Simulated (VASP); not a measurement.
# NbH (P-6m2) in VASP: single point with PBE

Aim: the single point of NbH with PBE.

Program: VASP 6.6.1. These are calculated values, not measurements. Logs are shortened: lines on timing, memory, paths and dates and some standing lists are left out, and cuts for length are marked.

### 1 The cell of the first run

It takes space group P-6m2 (No. 187, hexagonal). The conventional cell has a = 2.944 Å, b = 2.944 Å, c = 2.839 Å, α = 90.00°, β = 90.00°, γ = 120.00°. Nb (site symmetry -6m2) has 6 H at 2.21 Å and 2 Nb at 2.84 Å within 2.9 Å. H (site symmetry -6m2) has 6 Nb at 2.21 Å and 2 H at 2.84 Å within 2.9 Å.

### 2 Single point, PBE

The input, INCAR:

```
  PREC = Accurate
  ENCUT = 520
  EDIFF = 1E-6
  ISMEAR = 0
  SIGMA = 0.1
  LREAL = False
  LASPH = True
  NELM = 80
  ALGO = Normal
  ISIF = 2
  LWAVE = False
  LCHARG = False
  GGA = PE
  NBANDS = 30
```

The input, KPOINTS:

```
Automatic mesh
0
Gamma
  6 6 4
```

The input, POSCAR:

```
NbH
1.0
    5.0983705514      0.0000000000      0.0000000000
   -2.5491852757      4.4153184154      0.0000000000
    0.0000000000      0.0000000000      2.8393714454
Nb H
3 3
Direct
    0.3333346697      0.3333342214      0.5391528470
   -0.0000004484      0.6666653303      0.5391528470
    0.6666657786      1.0000004484      0.5391528470
    0.6666653561      0.6666723026      1.0391508228
    0.0000069465      0.3333346439      1.0391508228
    0.3333276974      0.9999930535      1.0391508228
```

Potentials or basis: VASP PAW PBE potentials, release 64 (Nb_sv, H).

Launch:

```sh
$ cat potpaw_PBE.64/Nb_sv/POTCAR potpaw_PBE.64/H/POTCAR > POTCAR
$ mpirun -np 1 vasp_std > vasp.out
```

OUTCAR:

```text
PREC = Accurate
   ENCUT = 520
   EDIFF = 1E-6
   ISMEAR = 0
   LREAL = False
   LASPH = True
   NELM = 80
   ISIF = 2
   GGA = PE

 ion  position               nearest neighbor table
   1  0.333  0.333  0.539-   2 2.94   3 2.94   3 2.94   2 2.94   2 2.94   3 2.94
   2  1.000  0.667  0.539-   3 2.94   1 2.94   3 2.94   1 2.94   1 2.94   3 2.94
   3  0.667  0.000  0.539-   2 2.94   1 2.94   1 2.94   2 2.94   1 2.94   2 2.94
   4  0.667  0.667  0.039-
   5  0.000  0.333  0.039-
   6  0.333  1.000  0.039-

  LATTYP: Found a hexagonal cell.
 ALAT       =     5.0983705514
 C/A-ratio  =     0.5569174341

  Lattice vectors:

 A1 = (   5.0983705514,   0.0000000000,   0.0000000000)
 A2 = (  -2.5491852757,   4.4153184154,   0.0000000000)
 A3 = (   0.0000000000,   0.0000000000,   2.8393714454)

Analysis of symmetry for initial positions (statically):
=====================================================================
 Subroutine PRICEL returns:
 Original cell was already a primitive cell.

 Routine SETGRP: Setting up the symmetry group for a
 hexagonal supercell.

 Subroutine GETGRP returns: Found 12 space group operations
 (whereof  3 operations were pure point group operations)
 out of a pool of 24 trial point group operations.

The static configuration has the point symmetry C_3 .
 The point group associated with its full space group is D_3h.

Analysis of symmetry for dynamics (positions and initial velocities):
=====================================================================
 Subroutine PRICEL returns:
 Original cell was already a primitive cell.

 Routine SETGRP: Setting up the symmetry group for a
 hexagonal supercell.

 Subroutine GETGRP returns: Found 12 space group operations
 (whereof  3 operations were pure point group operations)
 out of a pool of 24 trial point group operations.

The dynamic configuration has the point symmetry C_3 .
 The point group associated with its full space group is D_3h.

 Subroutine INISYM returns: Found 12 space group operations
 (whereof  3 operations are pure point group operations),
 and found     1 'primitive' translations

----------------------------------------------------------------------------------------

                                     Primitive cell

  volume of cell :      63.9169

  direct lattice vectors                    reciprocal lattice vectors
     5.098370551  0.000000000  0.000000000     0.196141098  0.113242116  0.000000000
    -2.549185276  4.415318415  0.000000000     0.000000000  0.226484232  0.000000000
     0.000000000  0.000000000  2.839371445     0.000000000  0.000000000  0.352190624

  length of vectors
     5.098370551  5.098370551  2.839371445     0.226484232  0.226484232  0.352190624

  position of ions in fractional coordinates (direct lattice)
     0.333334670  0.333334221  0.539152847
     0.999999552  0.666665330  0.539152847
     0.666665779  0.000000448  0.539152847
     0.666665356  0.666672303  0.039150823
     0.000006947  0.333334644  0.039150823
     0.333327697  0.999993053  0.039150823

  ion indices of the primitive-cell ions
   primitive index   ion index
                 1           1
                 2           2
                 3           3
                 4           4
                 5           5
                 6           6

----------------------------------------------------------------------------------------

 KPOINTS: Automatic mesh

Automatic generation of k-mesh.
 Grid dimensions read from file:
 generate k-points for:    6    6    4

 Generating k-lattice:

  Cartesian coordinates                     Fractional coordinates (reciprocal lattice)
     0.032690183  0.018873686  0.000000000     0.166666667  0.000000000  0.000000000
     0.000000000  0.037747372  0.000000000     0.000000000  0.166666667  0.000000000
     0.000000000  0.000000000  0.088047656     0.000000000  0.000000000  0.250000000

  Length of vectors
     0.037747372  0.037747372  0.088047656

  Shift w.r.t. Gamma in fractional coordinates (k-lattice)
     0.000000000  0.000000000  0.000000000

 Subroutine IBZKPT returns following result:
 ===========================================

 Found     21 irreducible k-points:

 Following reciprocal coordinates:
            Coordinates               Weight
  0.000000  0.000000  0.000000      1.000000
  0.166667  0.000000  0.000000      6.000000
  0.333333  0.000000  0.000000      6.000000
  0.500000  0.000000  0.000000      3.000000
  0.166667  0.166667  0.000000      6.000000
  0.333333  0.166667  0.000000     12.000000
[... 13 lines left out ...]
  0.333333  0.166667  0.500000     12.000000
  0.333333  0.333333  0.500000      2.000000
   k-points           NKPTS =     21   k-points in BZ     NKDIM =     21   number of bands    NBANDS=     30
   number of dos      NEDOS =    301   number of ions     NIONS =      6
   total plane-waves  NPLWV =  38400
   dimension x,y,z NGX =    40 NGY =   40 NGZ =   24
   dimension x,y,z NGXF=    80 NGYF=   80 NGZF=   48
   ions per type =               3   3
   NGX,Y,Z   is equivalent  to a cutoff of  13.04, 13.04, 14.05 a.u.
   NGXF,Y,Z  is equivalent  to a cutoff of  26.09, 26.09, 28.10 a.u.
 SYSTEM =  unknown system
   PREC   = accura    normal or accurate (medium, high low for compatibility)
   ISTART =      0    job   : 0-new  1-cont  2-samecut
   ICHARG =      2    charge: 1-file 2-atom 10-const
   ISPIN  =      1    spin polarized calculation?
   LNONCOLLINEAR =      F non collinear calculations
   LSORBIT =      F    spin-orbit coupling
   LASPH  =      T    aspherical Exc in radial PAW
   ENCUT  =  520.0 eV  38.22 Ry    6.18 a.u.   9.48  9.48  5.28*2*pi/ulx,y,z
   NELM   =     80;   NELMIN=  2; NELMDL= -5     # of ELM steps
   EDIFF  = 0.1E-05   stopping-criterion for ELM
   LREAL  =      F    real-space projection
[... 7 lines left out ...]
   TEBEG  =    0.0;   TEEND  =   0.0 temperature during run
   PSTRESS=    0.0 pullay stress
   NELECT =      42.0000    total number of electrons
   NUPDOWN=      -1.0000    fix difference up-down
   EMIN   =  10.00;   EMAX   =-10.00  energy-range for DOS
   EFERMI =   0.00;   METHOD = LEGACY
   ISMEAR =     0;   SIGMA  =   0.10  broadening in eV -4-tet -1-fermi 0-gaus
   EFERMI_NEDOS =   21; number of points for ismear=-14 and -15
   IALGO  =     38    algorithm
   IMIX   =      4    mixing-type and parameters
     AMIX     =   0.40;   BMIX     =  1.00
     AMIX_MAG =   1.60;   BMIX_MAG =  1.00
  volume/ion in A,a.u.               =      10.65        71.89
  Fermi-wavevector in a.u.,A,eV,Ry     =   1.423266  2.689583 27.561129  2.025686
  Thomas-Fermi vector in A             =   2.543882
   LORBIT       =      0    0 simple, 1 ext, 2 COOP (PROOUT), +10 PAW based schemes
   GGA     = PE    functional components
   LHFCALC =     F    Hartree Fock is set to
   AEXX    =    0.0000 exact exchange contribution
   IVDW    =     0    specifies the selected vdW correction
   LEPSILON=     F    determine dielectric tensor
   LRPA    =     F    only Hartree local field effects (RPA)
 non-spin polarized calculation
 Gauss-broadening in eV      SIGMA  =   0.10
  energy-cutoff  :      520.00
  volume of cell :       63.92
 maximum number of plane-waves:      1739
 NGX is ok and might be reduce to    40
   NGX = 19   NGY = 19   NGZ = 11

 number of electron      42.0000001 magnetization

 Free energy of the ion-electron system (eV)
  ---------------------------------------------------
  ext. energy  EPLUGINS =         0.00000000
  ---------------------------------------------------
  free energy    TOTEN  =       -39.14942704 eV

  energy without entropy =      -39.13826784  energy(sigma->0) =      -39.14384744

 E-fermi :  10.6131     XC(G=0): -12.1376

 val. band max:       10.5867598972   @ k =   0.0000   0.0000   0.2500
 cond. band min:      10.7107453361   @ k =   0.1667   0.0000   0.5000
 fundamental gap:      0.1239854389
 Fermi energy:        10.6131309551

 k-point     1 :       0.0000    0.0000    0.0000
  band No.  band energies     occupation
      1     -44.5304      2.00000
      2     -44.3540      2.00000
      3     -44.3540      2.00000
      4     -20.7996      2.00000
      5     -20.7996      2.00000
      6     -20.7625      2.00000
[... 22 lines left out ...]
     29      14.6107      0.00000
     30      14.6107      0.00000

 k-point     2 :       0.1667    0.0000    0.0000
  band No.  band energies     occupation
      1     -44.5167      2.00000
      2     -44.3625      2.00000
      3     -44.3596      2.00000
      4     -20.9503      2.00000
      5     -20.9037      2.00000
      6     -20.5855      2.00000
[... 22 lines left out ...]
     29      14.4771      0.00000
     30      14.7076      0.00000

 k-point     3 :       0.3333    0.0000    0.0000
  band No.  band energies     occupation
      1     -44.4803      2.00000
      2     -44.3900      2.00000
      3     -44.3693      2.00000
      4     -21.0642      2.00000
      5     -20.8623      2.00000
      6     -20.3956      2.00000
[... 22 lines left out ...]
     29      14.2673      0.00000
     30      14.9610      0.00000

 k-point     4 :       0.5000    0.0000    0.0000
  band No.  band energies     occupation
      1     -44.4331      2.00000
      2     -44.4331      2.00000
      3     -44.3737      2.00000
      4     -21.1046      2.00000
      5     -20.6625      2.00000
      6     -20.6625      2.00000
[... 517 lines left out ...]
     29      15.9430      0.00000
     30      15.9430      0.00000

 k-point    20 :       0.3333    0.1667    0.5000
  band No.  band energies     occupation
      1     -44.3331      2.00000
      2     -44.2914      2.00000
      3     -44.2690      2.00000
      4     -21.0697      2.00000
      5     -21.0048      2.00000
      6     -20.9698      2.00000
[... 22 lines left out ...]
     29      14.6874      0.00000
     30      15.3325      0.00000

 k-point    21 :       0.3333    0.3333    0.5000
  band No.  band energies     occupation
      1     -44.2979      2.00000
      2     -44.2979      2.00000
      3     -44.2979      2.00000
      4     -21.0149      2.00000
      5     -21.0149      2.00000
      6     -21.0149      2.00000
[... 22 lines left out ...]
     29      13.8882      0.00000
     30      13.8883      0.00000

------------------------ aborting loop because EDIFF is reached ----------------------------------------

  FORCE on cell =-STRESS in cart. coord.  units (eV):
  Direction    XX          YY          ZZ          XY          YZ          ZX
  --------------------------------------------------------------------------------------
  -------------------------------------------------------------------------------------
  Total       -0.1379842     -0.1379842     -0.1372405      0.0000000     -0.0000000      0.0000000
  in kB       -3.4587911     -3.4587911     -3.4401499      0.0000000     -0.0000000      0.0000000
  external PRESSURE =      -3.4525773 kB  Pullay stress =       0.0000000 kB

 VOLUME and BASIS-vectors are now :
 -----------------------------------------------------------------------------
  energy-cutoff  :      520.00
  volume of cell :       63.92
      direct lattice vectors                 reciprocal lattice vectors
     5.098370551  0.000000000  0.000000000     0.196141098  0.113242116  0.000000000
    -2.549185276  4.415318415  0.000000000     0.000000000  0.226484232  0.000000000
     0.000000000  0.000000000  2.839371445     0.000000000  0.000000000  0.352190624

 POSITION                                       TOTAL-FORCE (eV/Angst)
 -----------------------------------------------------------------------------------
      0.84973      1.47178      1.53086        -0.000002      0.000003      0.000000
      3.39891      2.94354      1.53086         0.000004     -0.000000      0.000000
      3.39891      0.00000      1.53086        -0.000002     -0.000003     -0.000000
      1.69944      2.94357      0.11116         0.000027      0.000000      0.000000
     -0.84970      1.47178      0.11116        -0.000014     -0.000023      0.000000
     -0.84974      4.41529      0.11116        -0.000014      0.000023      0.000000
 -----------------------------------------------------------------------------------
    total drift:                                0.000001     -0.000000     -0.000015

  FREE ENERGIE OF THE ION-ELECTRON SYSTEM (eV)
  ---------------------------------------------------
  free  energy   TOTEN  =       -39.1494270433 eV

  energy  without entropy=      -39.1382678408  energy(sigma->0) =      -39.14384744
```

Run time: 20 s. Hardware: 1 thread of Intel Xeon 6975P-C (Granite Rapids), shared host; peak memory 0.19 GiB.

Results:

* Free energy: -39.1494 eV
* Pressure: -0.3 GPa
* Band gap on the k mesh: zero (band 21 reaches 10.87 eV, above the bottom of band 22 at 10.16 eV)

Caveat: the k points lie up to 0.55 Å⁻¹ apart.
